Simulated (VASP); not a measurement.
# Na in VASP: single point with PBE

Aim: the single point of Na with PBE.

All numbers are computed with VASP 6.6.1; they aren't measurements. Logs are shortened: lines on timing, memory, paths and dates and some standing lists are left out, and cuts for length are marked.

## (1) The cell of the first run

The cell holds a sublattice, 1 atom: a = 6.166 Å, b = 6.166 Å, c = 6.166 Å, α = 60.00°, β = 60.00°, γ = 60.00°.

## (2) Single point, PBE

The input, INCAR:

```
ALGO = Normal
EDIFF = 1E-6
ENCUT = 400
GGA = PE
GGA_COMPAT = False
ISIF = 2
ISMEAR = 0
LASPH = True
LCHARG = False
LREAL = False
LWAVE = False
NBANDS = 10
NELM = 120
PREC = Accurate
SIGMA = 0.1
```

The input, KPOINTS:

```
k-points
0
Gamma
  6 6 6
```

The input, POSCAR:

```
Na
1.0
    0.0000000000      4.3598610000      4.3598610000
    4.3598610000      0.0000000000      4.3598610000
    4.3598610000      4.3598610000      0.0000000000
Na
1
Direct
    0.5000000000      0.5000000000      0.5000000000
```

Potentials or basis: VASP PAW PBE potentials, release 64 (Na_pv).

On the command line:

```sh
$ cat potpaw_PBE.64/Na_pv/POTCAR > POTCAR
$ mpirun -np 1 vasp_std > vasp.out
```

OUTCAR:

```text
EDIFF = 1E-6
   ENCUT = 400
   GGA = PE
   ISIF = 2
   ISMEAR = 0
   LASPH = True
   LREAL = False
   NELM = 120
   PREC = Accurate

 ion  position               nearest neighbor table
   1  0.500  0.500  0.500-

  LATTYP: Found a face centered cubic cell.
 ALAT       =     8.7197220000

  Lattice vectors:

 A1 = (   0.0000000000,   4.3598610000,   4.3598610000)
 A2 = (   4.3598610000,   0.0000000000,   4.3598610000)
 A3 = (   4.3598610000,   4.3598610000,   0.0000000000)

Analysis of symmetry for initial positions (statically):
=====================================================================
 Subroutine PRICEL returns:
 Original cell was already a primitive cell.

 Routine SETGRP: Setting up the symmetry group for a
 face centered cubic supercell.

 Subroutine GETGRP returns: Found 48 space group operations
 (whereof 48 operations were pure point group operations)
 out of a pool of 48 trial point group operations.

The static configuration has the point symmetry O_h .

Analysis of symmetry for dynamics (positions and initial velocities):
=====================================================================
 Subroutine PRICEL returns:
 Original cell was already a primitive cell.

 Routine SETGRP: Setting up the symmetry group for a
 face centered cubic supercell.

 Subroutine GETGRP returns: Found 48 space group operations
 (whereof 48 operations were pure point group operations)
 out of a pool of 48 trial point group operations.

The dynamic configuration has the point symmetry O_h .

 Subroutine INISYM returns: Found 48 space group operations
 (whereof 48 operations are pure point group operations),
 and found     1 'primitive' translations

----------------------------------------------------------------------------------------

                                     Primitive cell

  volume of cell :     165.7479

  direct lattice vectors                    reciprocal lattice vectors
     0.000000000  4.359861000  4.359861000    -0.114682555  0.114682555  0.114682555
     4.359861000  0.000000000  4.359861000     0.114682555 -0.114682555  0.114682555
     4.359861000  4.359861000  0.000000000     0.114682555  0.114682555 -0.114682555

  length of vectors
     6.165774556  6.165774556  6.165774556     0.198636012  0.198636012  0.198636012

  position of ions in fractional coordinates (direct lattice)
     0.500000000  0.500000000  0.500000000

  ion indices of the primitive-cell ions
   primitive index   ion index
                 1           1

----------------------------------------------------------------------------------------

 KPOINTS: k-points

Automatic generation of k-mesh.
 Grid dimensions read from file:
 generate k-points for:    6    6    6

 Generating k-lattice:

  Cartesian coordinates                     Fractional coordinates (reciprocal lattice)
    -0.019113759  0.019113759  0.019113759     0.166666667  0.000000000  0.000000000
     0.019113759 -0.019113759  0.019113759     0.000000000  0.166666667  0.000000000
     0.019113759  0.019113759 -0.019113759     0.000000000  0.000000000  0.166666667

  Length of vectors
     0.033106002  0.033106002  0.033106002

  Shift w.r.t. Gamma in fractional coordinates (k-lattice)
     0.000000000  0.000000000  0.000000000

 Subroutine IBZKPT returns following result:
 ===========================================

 Found     16 irreducible k-points:

 Following reciprocal coordinates:
            Coordinates               Weight
  0.000000  0.000000  0.000000      1.000000
  0.166667  0.000000  0.000000      8.000000
  0.333333  0.000000  0.000000      8.000000
  0.500000  0.000000  0.000000      4.000000
  0.166667  0.166667  0.000000      6.000000
  0.333333  0.166667  0.000000     24.000000
[... 8 lines left out ...]
 -0.333333  0.333333  0.166667     24.000000
 -0.333333  0.500000  0.166667     12.000000
   k-points           NKPTS =     16   k-points in BZ     NKDIM =     16   number of bands    NBANDS=     10
   number of dos      NEDOS =    301   number of ions     NIONS =      1
   total plane-waves  NPLWV =  64000
   dimension x,y,z NGX =    40 NGY =   40 NGZ =   40
   dimension x,y,z NGXF=    80 NGYF=   80 NGZF=   80
   ions per type =               1
   NGX,Y,Z   is equivalent  to a cutoff of  10.79, 10.79, 10.79 a.u.
   NGXF,Y,Z  is equivalent  to a cutoff of  21.57, 21.57, 21.57 a.u.
 SYSTEM =  unknown system
   PREC   = accura    normal or accurate (medium, high low for compatibility)
   ISTART =      0    job   : 0-new  1-cont  2-samecut
   ICHARG =      2    charge: 1-file 2-atom 10-const
   ISPIN  =      1    spin polarized calculation?
   LNONCOLLINEAR =      F non collinear calculations
   LSORBIT =      F    spin-orbit coupling
   LASPH  =      T    aspherical Exc in radial PAW
   ENCUT  =  400.0 eV  29.40 Ry    5.42 a.u.  10.05 10.05 10.05*2*pi/ulx,y,z
   NELM   =    120;   NELMIN=  2; NELMDL= -5     # of ELM steps
   EDIFF  = 0.1E-05   stopping-criterion for ELM
   LREAL  =      F    real-space projection
   EDIFFG = 0.1E-04   stopping-criterion for IOM
   NSW    =      0    number of steps for IOM
   IBRION =     -1    ionic relax: 0-MD 1-quasi-New 2-CG
   NFREE  =      0    steps in history (QN), initial steepest desc. (CG)
   ISIF   =      2    stress and relaxation
   ISYM   =      2    0-nonsym 1-usesym 2-fastsym
   POTIM  = 0.5000    time-step for ionic-motion
   TEBEG  =    0.0;   TEEND  =   0.0 temperature during run
   PSTRESS=    0.0 pullay stress
   NELECT =       7.0000    total number of electrons
   NUPDOWN=      -1.0000    fix difference up-down
   EMIN   =  10.00;   EMAX   =-10.00  energy-range for DOS
   EFERMI =   0.00;   METHOD = LEGACY
   ISMEAR =     0;   SIGMA  =   0.10  broadening in eV -4-tet -1-fermi 0-gaus
   EFERMI_NEDOS =   21; number of points for ismear=-14 and -15
   IALGO  =     38    algorithm
   IMIX   =      4    mixing-type and parameters
     AMIX     =   0.40;   BMIX     =  1.00
     AMIX_MAG =   1.60;   BMIX_MAG =  1.00
  volume/ion in A,a.u.               =     165.75      1118.52
  Fermi-wavevector in a.u.,A,eV,Ry     =   0.570109  1.077351  4.422230  0.325025
  Thomas-Fermi vector in A             =   1.610026
   LORBIT       =      0    0 simple, 1 ext, 2 COOP (PROOUT), +10 PAW based schemes
   GGA     = PE    functional components
   LHFCALC =     F    Hartree Fock is set to
   AEXX    =    0.0000 exact exchange contribution
   IVDW    =     0    specifies the selected vdW correction
   LEPSILON=     F    determine dielectric tensor
   LRPA    =     F    only Hartree local field effects (RPA)
 non-spin polarized calculation
 Gauss-broadening in eV      SIGMA  =   0.10
  energy-cutoff  :      400.00
  volume of cell :      165.75
 maximum number of plane-waves:      3042
   NGX = 21   NGY = 21   NGZ = 21

 number of electron       6.9999982 magnetization

 Free energy of the ion-electron system (eV)
  ---------------------------------------------------
  ext. energy  EPLUGINS =         0.00000000
  ---------------------------------------------------
  free energy    TOTEN  =        -0.43657507 eV

  energy without entropy =       -0.42577818  energy(sigma->0) =       -0.43117663

 E-fermi :  -1.9129     XC(G=0):  -3.5832

 val. band max:       -1.9557414969   @ k =   0.5000   0.3333   0.1667
 cond. band min:      -1.8531517024   @ k =   0.5000   0.0000   0.0000
 fundamental gap:      0.1025897945
 Fermi energy:        -1.9128613310

 k-point     1 :       0.0000    0.0000    0.0000
  band No.  band energies     occupation
      1     -28.1025      2.00000
      2     -28.1025      2.00000
      3     -28.1025      2.00000
      4      -2.9690      2.00000
      5       2.3965      0.00000
      6       2.3965      0.00000
      7       2.3965      0.00000
      8       3.0975      0.00000
      9       3.1848      0.00000
     10       3.1848      0.00000

 k-point     2 :       0.1667    0.0000    0.0000
  band No.  band energies     occupation
      1     -28.1026      2.00000
      2     -28.1026      2.00000
      3     -28.1026      2.00000
      4      -2.8115      2.00000
      5       1.1144      0.00000
      6       2.1765      0.00000
      7       2.1765      0.00000
      8       2.7277      0.00000
      9       3.5086      0.00000
     10       3.5086      0.00000

 k-point     3 :       0.3333    0.0000    0.0000
  band No.  band energies     occupation
      1     -28.1026      2.00000
      2     -28.1026      2.00000
      3     -28.1025      2.00000
      4      -2.3537      2.00000
      5      -0.2602      0.00000
      6       1.9812      0.00000
      7       1.9812      0.00000
      8       2.4594      0.00000
      9       3.1219      0.00000
     10       3.1219      0.00000

 k-point     4 :       0.5000    0.0000    0.0000
  band No.  band energies     occupation
      1     -28.1027      2.00000
      2     -28.1026      2.00000
      3     -28.1025      2.00000
      4      -1.8532      0.39843
      5      -1.0730      0.00000
      6       1.9342      0.00000
      7       1.9342      0.00000
      8       2.3948      0.00000
      9       2.8812      0.00000
     10       2.8812      0.00000
[... 118 lines left out ...]
 k-point    14 :       0.5000    0.3333    0.1667
  band No.  band energies     occupation
      1     -28.1027      2.00000
      2     -28.1026      2.00000
      3     -28.1026      2.00000
      4      -1.9557      1.45576
      5      -0.0551      0.00000
      6       0.3062      0.00000
      7       0.9507      0.00000
      8       2.7356      0.00000
      9       2.9184      0.00000
     10       3.5110      0.00000

 k-point    15 :      -0.3333    0.3333    0.1667
  band No.  band energies     occupation
      1     -28.1027      2.00000
      2     -28.1027      2.00000
      3     -28.1027      2.00000
      4      -1.4946      0.00000
      5      -0.6584      0.00000
      6       0.1606      0.00000
      7       0.6323      0.00000
      8       2.8331      0.00000
      9       3.1379      0.00000
     10       4.1486      0.00000

 k-point    16 :      -0.3333    0.5000    0.1667
  band No.  band energies     occupation
      1     -28.1027      2.00000
      2     -28.1026      2.00000
      3     -28.1026      2.00000
      4      -1.3065      0.00000
      5      -0.5342      0.00000
      6       0.0960      0.00000
      7       0.1827      0.00000
      8       2.5261      0.00000
      9       2.7141      0.00000
     10       4.4846      0.00000

------------------------ aborting loop because EDIFF is reached ----------------------------------------

  FORCE on cell =-STRESS in cart. coord.  units (eV):
  Direction    XX          YY          ZZ          XY          YZ          ZX
  --------------------------------------------------------------------------------------
  -------------------------------------------------------------------------------------
  Total       -0.6722621     -0.6722621     -0.6722621      0.0000000      0.0000000      0.0000000
  in kB       -6.4983231     -6.4983231     -6.4983231      0.0000000      0.0000000      0.0000000
  external PRESSURE =      -6.4983231 kB  Pullay stress =       0.0000000 kB

 VOLUME and BASIS-vectors are now :
 -----------------------------------------------------------------------------
  energy-cutoff  :      400.00
  volume of cell :      165.75
      direct lattice vectors                 reciprocal lattice vectors
     0.000000000  4.359861000  4.359861000    -0.114682555  0.114682555  0.114682555
     4.359861000  0.000000000  4.359861000     0.114682555 -0.114682555  0.114682555
     4.359861000  4.359861000  0.000000000     0.114682555  0.114682555 -0.114682555

 POSITION                                       TOTAL-FORCE (eV/Angst)
 -----------------------------------------------------------------------------------
      4.35986      4.35986      4.35986        -0.000000     -0.000000     -0.000000
 -----------------------------------------------------------------------------------
    total drift:                                0.000000     -0.000000      0.000000

  FREE ENERGIE OF THE ION-ELECTRON SYSTEM (eV)
  ---------------------------------------------------
  free  energy   TOTEN  =        -0.4365750748 eV

  energy  without entropy=       -0.4257781823  energy(sigma->0) =       -0.43117663
```

It took 13 s on 1 thread of AMD EPYC 9R14 (Zen 4), shared host; peak memory 0.19 GiB.

Results:

```
Free energy            : -0.4366 eV
Pressure               : -0.6 GPa
Band gap on the k mesh : zero (an odd number of electrons rules out a gap without spin polarisation)
```

Levels at points of the mesh, in eV from the Fermi level:
| k point | band 1 | band 2 | band 3 | band 4 | band 5 | band 6 | band 7 | band 8 |
| --- | --- | --- | --- | --- | --- | --- | --- | --- |
| (0.00, 0.00, 0.00) | -26.19 | -26.19 | -26.19 | -1.06 | 4.31 | 4.31 | 4.31 | 5.01 |
| (0.50, 0.00, 0.00) | -26.19 | -26.19 | -26.19 | 0.06 | 0.84 | 3.85 | 3.85 | 4.31 |
| (0.50, 0.50, 0.00) | -26.19 | -26.19 | -26.19 | 0.52 | 1.17 | 2.83 | 2.83 | 3.18 |
